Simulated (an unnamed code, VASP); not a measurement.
## Two plane-wave programs on AgBi2

```xyz
6
Lattice="0.0000 4.5842 4.5842 4.5842 0.0000 4.5842 4.5842 4.5842 0.0000" Properties=species:S:1:pos:R:3 pbc="T T T"
Ag    0.0000    0.0000    0.0000
Ag    2.2921    2.2921    2.2921
Bi    5.7302    5.7302    5.7302
Bi    5.7302    3.4381    3.4381
Bi    3.4381    3.4381    5.7302
Bi    3.4381    5.7302    3.4381
```

Alike in both runs: functional PBE; k mesh 4 × 4 × 4; occupations gaussian, width 0.1 eV; no spin polarisation.

The unnamed code relaxed the structure, and its values are those at the end. VASP's run is a single point on that final structure, the one shown.

|  | VASP | unnamed code |
| --- | --- | --- |
| version | VASP 6.6.1 | unnamed code |
| potentials or method | VASP PAW PBE potentials, release 64 (Ag, Bi_d) | scalar-relativistic, plane waves, PAW |
| plane-wave cutoff (eV) | 520 | 420 |
| valence electrons in the cell | 82 | 98 |

```csv
,VASP,unnamed code,unnamed code less VASP
gap on the k mesh at the Fermi level (eV),none,none,-
pressure (GPa),0.3,0.3,+0.04
```

A gap of «none» marks a metal or a gap that the smearing closes. VASP's potentials hold 82 valence electrons a cell and the unnamed code's 98, so a difference there can come from the potentials and not from the codes.

Spin-orbit coupling is off throughout.

How long it took:

- unnamed code: 30 s of wall time on 1 thread of an Arm Neoverse V1, started by `dft run input.yaml --threads 1 --pin off --max-ram 2560MiB --backend cpu --events-out ev --progress --plain --runs-dir out`.

Each run was timed once on a shared host, so it is rough. The unnamed code's time covers its whole relaxation, of 4 steps. The unnamed code was a development build. These times show the scale of the cost.
